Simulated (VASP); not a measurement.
# WC (P-6m2) in VASP: single point with r2SCAN

Aim: the single point of WC with r2SCAN.

Program: VASP 6.6.1. These are calculated values, not measurements. Logs are shortened: lines on timing, memory, paths and dates and some standing lists are left out, and cuts for length are marked.

### Step 1. The cell of the first run

It takes space group P-6m2 (No. 187, hexagonal). The conventional cell has a = 2.907 Å, b = 2.907 Å, c = 2.837 Å, α = 90.00°, β = 90.00°, γ = 120.00°. Within 3.0 Å of W (site symmetry -6m2) lie 6 C at 2.20 Å and 8 W at 2.84 to 2.91 Å. C (site symmetry -6m2) has 6 W at 2.20 Å and 8 C at 2.84 to 2.91 Å within 3.0 Å.

### Step 2. Single point, r2SCAN

Input file POSCAR:

```
WC
1.0
    2.9065000000      0.0000000000      0.0000000000
   -1.4532500000      2.5171028361      0.0000000000
    0.0000000000      0.0000000000      2.8366000000
W C
1 1
Direct
    0.0000000000      0.0000000000      0.0000000000
    0.6666666667      0.3333333333      0.5000000000
```

Input file INCAR.step1:

```
SYSTEM = WC
PREC = Accurate
ENCUT = 1430
ISMEAR = 0
SIGMA = 0.1
LREAL = .False.
LASPH = .True.
NELM = 120
NBANDS = 16
GGA = PE
ALGO = Normal
EDIFF = 1E-5
LWAVE = .True.
LCHARG = .False.
GGA_COMPAT = .False.
```

Input file INCAR.step2:

```
SYSTEM = WC
PREC = Accurate
ENCUT = 1430
EDIFF = 1E-6
ISMEAR = 0
SIGMA = 0.1
LREAL = .False.
LASPH = .True.
NELM = 120
ALGO = Normal
ISIF = 2
LWAVE = .False.
LCHARG = .False.
METAGGA = R2SCAN
LMIXTAU = .True.
NBANDS = 16
ISTART = 1
GGA_COMPAT = .False.
```

Input file KPOINTS:

```
regular mesh
0
Gamma
  6 6 6
  0 0 0
```

Potentials or basis: VASP PAW PBE potentials, release 64 (W_sv, C_h).

Launch:

```sh
$ cat potpaw_PBE.64/W_sv/POTCAR potpaw_PBE.64/C_h/POTCAR > POTCAR
$ cp INCAR.step1 INCAR
$ mpirun -np 1 vasp_std > vasp.out
$ cp INCAR.step2 INCAR
$ mpirun -np 1 vasp_std > vasp.out
```

OUTCAR:

```text
SYSTEM = WC
   PREC = Accurate
   ENCUT = 1430
   EDIFF = 1E-6
   ISMEAR = 0
   LREAL = .False.
   LASPH = .True.
   NELM = 120
   ISIF = 2
   METAGGA = R2SCAN
   ISTART = 1

 ion  position               nearest neighbor table
   1  0.000  0.000  0.000-   2 2.20   2 2.20   2 2.20   2 2.20   2 2.20   2 2.20
   2  0.667  0.333  0.500-   1 2.20   1 2.20   1 2.20   1 2.20   1 2.20   1 2.20

  LATTYP: Found a hexagonal cell.
 ALAT       =     2.9065000000
 C/A-ratio  =     0.9759504559

  Lattice vectors:

 A1 = (   2.9065000000,   0.0000000000,   0.0000000000)
 A2 = (  -1.4532500000,   2.5171028361,   0.0000000000)
 A3 = (   0.0000000000,   0.0000000000,   2.8366000000)

Analysis of symmetry for initial positions (statically):
=====================================================================
 Subroutine PRICEL returns:
 Original cell was already a primitive cell.

 Routine SETGRP: Setting up the symmetry group for a
 hexagonal supercell.

 Subroutine GETGRP returns: Found 12 space group operations
 (whereof 12 operations were pure point group operations)
 out of a pool of 24 trial point group operations.

The static configuration has the point symmetry D_3h.

Analysis of symmetry for dynamics (positions and initial velocities):
=====================================================================
 Subroutine PRICEL returns:
 Original cell was already a primitive cell.

 Routine SETGRP: Setting up the symmetry group for a
 hexagonal supercell.

 Subroutine GETGRP returns: Found 12 space group operations
 (whereof 12 operations were pure point group operations)
 out of a pool of 24 trial point group operations.

The dynamic configuration has the point symmetry D_3h.

 Subroutine INISYM returns: Found 12 space group operations
 (whereof 12 operations are pure point group operations),
 and found     1 'primitive' translations

----------------------------------------------------------------------------------------

                                     Primitive cell

  volume of cell :      20.7525

  direct lattice vectors                    reciprocal lattice vectors
     2.906500000  0.000000000  0.000000000     0.344056425  0.198641070  0.000000000
    -1.453250000  2.517102836  0.000000000     0.000000000  0.397282139  0.000000000
     0.000000000  0.000000000  2.836600000     0.000000000  0.000000000  0.352534725

  length of vectors
     2.906500000  2.906500000  2.836600000     0.397282139  0.397282139  0.352534725

  position of ions in fractional coordinates (direct lattice)
     0.000000000  0.000000000  0.000000000
     0.666666667  0.333333333  0.500000000

  ion indices of the primitive-cell ions
   primitive index   ion index
                 1           1
                 2           2

----------------------------------------------------------------------------------------

 KPOINTS: regular mesh

Automatic generation of k-mesh.
 Grid dimensions read from file:
 generate k-points for:    6    6    6

 Generating k-lattice:

  Cartesian coordinates                     Fractional coordinates (reciprocal lattice)
     0.057342738  0.033106845  0.000000000     0.166666667  0.000000000  0.000000000
     0.000000000  0.066213690  0.000000000     0.000000000  0.166666667  0.000000000
     0.000000000  0.000000000  0.058755787     0.000000000  0.000000000  0.166666667

  Length of vectors
     0.066213690  0.066213690  0.058755787

  Shift w.r.t. Gamma in fractional coordinates (k-lattice)
     0.000000000  0.000000000  0.000000000

 Subroutine IBZKPT returns following result:
 ===========================================

 Found     28 irreducible k-points:

 Following reciprocal coordinates:
            Coordinates               Weight
  0.000000  0.000000  0.000000      1.000000
  0.166667  0.000000  0.000000      6.000000
  0.333333  0.000000  0.000000      6.000000
  0.500000  0.000000  0.000000      3.000000
  0.166667  0.166667  0.000000      6.000000
  0.333333  0.166667  0.000000     12.000000
[... 16 lines left out ...]
  0.166667  0.000000  0.500000      6.000000
  0.333333  0.000000  0.500000      6.000000
 [... further k-points ...]
   k-points           NKPTS =     28   k-points in BZ     NKDIM =     28   number of bands    NBANDS=     16
   number of dos      NEDOS =    301   number of ions     NIONS =      2
   total plane-waves  NPLWV =  46656
   dimension x,y,z NGX =    36 NGY =   36 NGZ =   36
   dimension x,y,z NGXF=    72 NGYF=   72 NGZF=   72
   ions per type =               1   1
   NGX,Y,Z   is equivalent  to a cutoff of  20.59, 20.59, 21.10 a.u.
   NGXF,Y,Z  is equivalent  to a cutoff of  41.18, 41.18, 42.20 a.u.
 SYSTEM =  WC
   PREC   = accura    normal or accurate (medium, high low for compatibility)
   ISTART =      1    job   : 0-new  1-cont  2-samecut
   ICHARG =      0    charge: 1-file 2-atom 10-const
   ISPIN  =      1    spin polarized calculation?
   LNONCOLLINEAR =      F non collinear calculations
   LSORBIT =      F    spin-orbit coupling
   LASPH  =      T    aspherical Exc in radial PAW
   ENCUT  = 1430.0 eV 105.10 Ry   10.25 a.u.   8.96  8.96  8.75*2*pi/ulx,y,z
   NELM   =    120;   NELMIN=  2; NELMDL=  0     # of ELM steps
   EDIFF  = 0.1E-05   stopping-criterion for ELM
   LREAL  =      F    real-space projection
   EDIFFG = 0.1E-04   stopping-criterion for IOM
   NSW    =      0    number of steps for IOM
   IBRION =     -1    ionic relax: 0-MD 1-quasi-New 2-CG
   NFREE  =      0    steps in history (QN), initial steepest desc. (CG)
   ISIF   =      2    stress and relaxation
   ISYM   =      2    0-nonsym 1-usesym 2-fastsym
   POTIM  = 0.5000    time-step for ionic-motion
   TEBEG  =    0.0;   TEEND  =   0.0 temperature during run
   PSTRESS=    0.0 pullay stress
   NELECT =      18.0000    total number of electrons
   NUPDOWN=      -1.0000    fix difference up-down
   EMIN   =  10.00;   EMAX   =-10.00  energy-range for DOS
   EFERMI =   0.00;   METHOD = LEGACY
   ISMEAR =     0;   SIGMA  =   0.10  broadening in eV -4-tet -1-fermi 0-gaus
   EFERMI_NEDOS =   21; number of points for ismear=-14 and -15
   IALGO  =     38    algorithm
   IMIX   =      4    mixing-type and parameters
     AMIX     =   0.40;   BMIX     =  1.00
     AMIX_MAG =   1.60;   BMIX_MAG =  1.00
  volume/ion in A,a.u.               =      10.38        70.02
  Fermi-wavevector in a.u.,A,eV,Ry     =   1.561262  2.950358 33.164744  2.437540
  Thomas-Fermi vector in A             =   2.664353
   LORBIT       =      0    0 simple, 1 ext, 2 COOP (PROOUT), +10 PAW based schemes
   METAGGA = R2SCAN    functional components
   LHFCALC =     F    Hartree Fock is set to
   AEXX    =    0.0000 exact exchange contribution
   IVDW    =     0    specifies the selected vdW correction
   LEPSILON=     F    determine dielectric tensor
   LRPA    =     F    only Hartree local field effects (RPA)
 non-spin polarized calculation
 Gauss-broadening in eV      SIGMA  =   0.10
  energy-cutoff  :     1430.00
  volume of cell :       20.75
 maximum number of plane-waves:      2569
 NGX is ok and might be reduce to    36

 number of electron      18.0000000 magnetization

 Free energy of the ion-electron system (eV)
  ---------------------------------------------------
  ext. energy  EPLUGINS =         0.00000000
  ---------------------------------------------------
  free energy    TOTEN  =       -61.61985854 eV

  energy without entropy =      -61.61762923  energy(sigma->0) =      -61.61874388

 E-fermi :  11.5619     XC(G=0): -14.9749

 val. band max:       11.5133065860   @ k =   0.5000   0.0000   0.5000
 cond. band min:      11.5697774082   @ k =   0.0000   0.0000   0.1667
 fundamental gap:      0.0564708222
 Fermi energy:        11.5618715516

 k-point     1 :       0.0000    0.0000    0.0000
  band No.  band energies     occupation
      1     -64.6648      2.00000
      2     -27.9703      2.00000
      3     -27.8625      2.00000
      4     -27.8625      2.00000
      5      -3.9419      2.00000
      6       6.7975      2.00000
[... 8 lines left out ...]
     15      26.5528      0.00000
     16      28.8831      0.00000

 k-point     2 :       0.1667    0.0000    0.0000
  band No.  band energies     occupation
      1     -64.6484      2.00000
      2     -28.0880      2.00000
      3     -27.9409      2.00000
      4     -27.9136      2.00000
      5      -3.2254      2.00000
      6       6.4233      2.00000
[... 8 lines left out ...]
     15      25.8474      0.00000
     16      30.4007      0.00000

 k-point     3 :       0.3333    0.0000    0.0000
  band No.  band energies     occupation
      1     -64.6157      2.00000
      2     -28.5188      2.00000
      3     -28.0143      2.00000
      4     -27.8816      2.00000
      5      -1.5783      2.00000
      6       4.7462      2.00000
[... 8 lines left out ...]
     15      27.1877      0.00000
     16      28.8665      0.00000

 k-point     4 :       0.5000    0.0000    0.0000
  band No.  band energies     occupation
      1     -64.5993      2.00000
      2     -28.7251      2.00000
      3     -28.0640      2.00000
      4     -27.8517      2.00000
      5      -0.5290      2.00000
      6       3.9652      2.00000
[... 8 lines left out ...]
     15      24.9898      0.00000
     16      30.5681      0.00000

 k-point     5 :       0.1667    0.1667    0.0000
  band No.  band energies     occupation
      1     -64.6239      2.00000
      2     -28.3722      2.00000
      3     -28.0331      2.00000
      4     -27.8965      2.00000
      5      -2.0148      2.00000
      6       5.2502      2.00000
[... 8 lines left out ...]
     15      26.5893      0.00000
     16      30.0105      0.00000

 k-point     6 :       0.3333    0.1667    0.0000
  band No.  band energies     occupation
      1     -64.5993      2.00000
      2     -28.6183      2.00000
      3     -28.1801      2.00000
      4     -27.8517      2.00000
      5      -0.4787      2.00000
      6       4.2969      2.00000
[... 8 lines left out ...]
     15      26.9648      0.00000
     16      29.3129      0.00000

 k-point     7 :       0.3333    0.3333    0.0000
  band No.  band energies     occupation
      1     -64.5910      2.00000
      2     -28.4954      2.00000
      3     -28.4400      2.00000
      4     -27.8368      2.00000
      5       0.2143      2.00000
      6       4.4562      2.00000
[... 8 lines left out ...]
     15      27.1964      0.00000
     16      27.7976      0.00000

 k-point     8 :       0.0000    0.0000    0.1667
  band No.  band energies     occupation
      1     -64.6534      2.00000
      2     -28.1752      2.00000
      3     -27.8448      2.00000
      4     -27.8448      2.00000
      5      -3.2586      2.00000
      6       6.2719      2.00000
[... 8 lines left out ...]
     15      28.0185      0.00000
     16      29.4074      0.00000

 k-point     9 :       0.1667    0.0000    0.1667
  band No.  band energies     occupation
      1     -64.6372      2.00000
      2     -28.1440      2.00000
      3     -28.0639      2.00000
      4     -27.8951      2.00000
      5      -2.6241      2.00000
      6       6.4808      2.00000
[... 8 lines left out ...]
     15      25.6945      0.00000
     16      30.3161      0.00000
[... 172 lines left out ...]
 k-point    19 :       0.1667    0.1667    0.3333
  band No.  band energies     occupation
      1     -64.5905      2.00000
      2     -28.4634      2.00000
      3     -28.2937      2.00000
      4     -27.9715      2.00000
      5      -0.7738      2.00000
      6       5.0809      2.00000
[... 8 lines left out ...]
     15      26.2498      0.00000
     16      28.5715      0.00000

 k-point    20 :       0.3333    0.1667    0.3333
  band No.  band energies     occupation
      1     -64.5663      2.00000
      2     -28.5315      2.00000
      3     -28.3971      2.00000
      4     -28.1118      2.00000
      5      -0.4345      2.00000
      6       4.6321      2.00000
[... 8 lines left out ...]
     15      25.5112      0.00000
     16      27.5696      0.00000

 k-point    21 :       0.3333    0.3333    0.3333
  band No.  band energies     occupation
      1     -64.5582      2.00000
      2     -28.4123      2.00000
      3     -28.3760      2.00000
      4     -28.3612      2.00000
      5      -0.2265      2.00000
      6       4.4330      2.00000
[... 8 lines left out ...]
     15      25.2248      0.00000
     16      26.9581      0.00000

 k-point    22 :       0.0000    0.0000    0.5000
  band No.  band energies     occupation
      1     -64.6192      2.00000
      2     -28.7559      2.00000
      3     -27.7913      2.00000
      4     -27.7913      2.00000
      5       0.1665      2.00000
      6       2.2805      2.00000
[... 8 lines left out ...]
     15      23.9387      0.00000
     16      29.6222      0.00000

 k-point    23 :       0.1667    0.0000    0.5000
  band No.  band energies     occupation
      1     -64.6033      2.00000
      2     -28.7102      2.00000
      3     -28.0023      2.00000
      4     -27.8390      2.00000
      5      -0.0651      2.00000
      6       3.1685      2.00000
[... 8 lines left out ...]
     15      25.4269      0.00000
     16      29.1606      0.00000

 k-point    24 :       0.3333    0.0000    0.5000
  band No.  band energies     occupation
      1     -64.5713      2.00000
      2     -28.6176      2.00000
      3     -28.4076      2.00000
      4     -27.9331      2.00000
      5      -0.5051      2.00000
      6       4.4404      2.00000
[... 8 lines left out ...]
     15      25.7605      0.00000
     16      29.5896      0.00000

 [... further k-points ...]
[... 5 lines left out ...]
  --------------------------------------------------------------------------------------
  -------------------------------------------------------------------------------------
  Total        0.5775540      0.5775540      0.1827124      0.0000000     -0.0000000      0.0000000
  in kB       44.5896249     44.5896249     14.1061762      0.0000000     -0.0000000      0.0000000
  external PRESSURE =      34.4284753 kB  Pullay stress =       0.0000000 kB

 VOLUME and BASIS-vectors are now :
 -----------------------------------------------------------------------------
  energy-cutoff  :     1430.00
  volume of cell :       20.75
      direct lattice vectors                 reciprocal lattice vectors
     2.906500000  0.000000000  0.000000000     0.344056425  0.198641070  0.000000000
    -1.453250000  2.517102836  0.000000000     0.000000000  0.397282139  0.000000000
     0.000000000  0.000000000  2.836600000     0.000000000  0.000000000  0.352534725

 POSITION                                       TOTAL-FORCE (eV/Angst)
 -----------------------------------------------------------------------------------
      0.00000      0.00000      0.00000        -0.000000      0.000000      0.000000
      1.45325      0.83903      1.41830         0.000000      0.000000      0.000000
 -----------------------------------------------------------------------------------
    total drift:                               -0.000000      0.000000      0.000000

  FREE ENERGIE OF THE ION-ELECTRON SYSTEM (eV)
  ---------------------------------------------------
  free  energy   TOTEN  =       -61.6198585358 eV

  energy  without entropy=      -61.6176292342  energy(sigma->0) =      -61.61874388
```

Wall time 56 s (1 thread of Intel Xeon Platinum 8488C (Sapphire Rapids), shared host); peak memory 0.25 GiB.

Results:

- Free energy: -61.6199 eV
- Pressure: 3.4 GPa
- Band gap on the k mesh: zero (bands 9 and 10 overlap by 1.31 eV)

Stress tensor (GPa, compression positive):
```
4.46 0.00 0.00
0.00 4.46 0.00
0.00 0.00 1.41
```

Caveat: the k points lie up to 0.42 Å⁻¹ apart, too coarse for converged energies and pressures of a metal; the PAW data sets were made with another functional, which shifts forces and pressure a little; spin-orbit coupling is left out, which moves the levels of the heavy elements.

The gap in the log of VASP goes by the Fermi energy; the results here count the filled bands.